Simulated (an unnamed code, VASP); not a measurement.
**AlN: VASP beside the unnamed code**

```
Al N
1.0
     3.08864    0.00000    0.00000
    -1.54432    2.67484    0.00000
     0.00000    0.00000    4.94308
Al N
2 2
Direct
  0.66667 0.33333 0.49901
  0.33333 0.66667 0.99901
  0.66667 0.33333 0.88099
  0.33333 0.66667 0.38099
```

Alike in both runs: functional LDA; k mesh 12 × 12 × 4; no spin polarisation.

The unnamed code relaxed the structure, and its values are those at the end. VASP's run is a single point on that final structure, the one shown.

|  | VASP | unnamed code |
| --- | --- | --- |
| version | VASP 6.6.1 | unnamed code |
| potentials or method | VASP PAW LDA potentials, release 64 (Al, N), cutoff 520 eV | scalar-relativistic, plane waves, PAW |
| occupations | gaussian, width 0.01 eV | fixed |
| valence electrons in the cell | 16 | 16 |

|  | VASP | unnamed code | unnamed code less VASP |
| --- | --- | --- | --- |
| gap on the k mesh at the Fermi level (eV) | 4.42 | 4.42 | -0.008 |
| least direct gap on the mesh (eV) | 4.42 | 4.42 | -0.008 |
| pressure (GPa) | 0.6 | 0.0 | -0.63 |

LDA's correlation is that of Perdew and Zunger in VASP and of Perdew and Wang (1992) in the unnamed code.

Time and hardware:

- unnamed code: 2 s of wall time on 8 threads of an Arm Neoverse N1, started by `dft run input.yaml --threads 8 --pin off --max-ram 22528MiB --backend cpu --events-out ev --progress --plain --runs-dir out`.

Each time is that of a single run on a shared host, so it is rough. The unnamed code's time covers its whole relaxation, of 2 steps. The unnamed code was a development build.
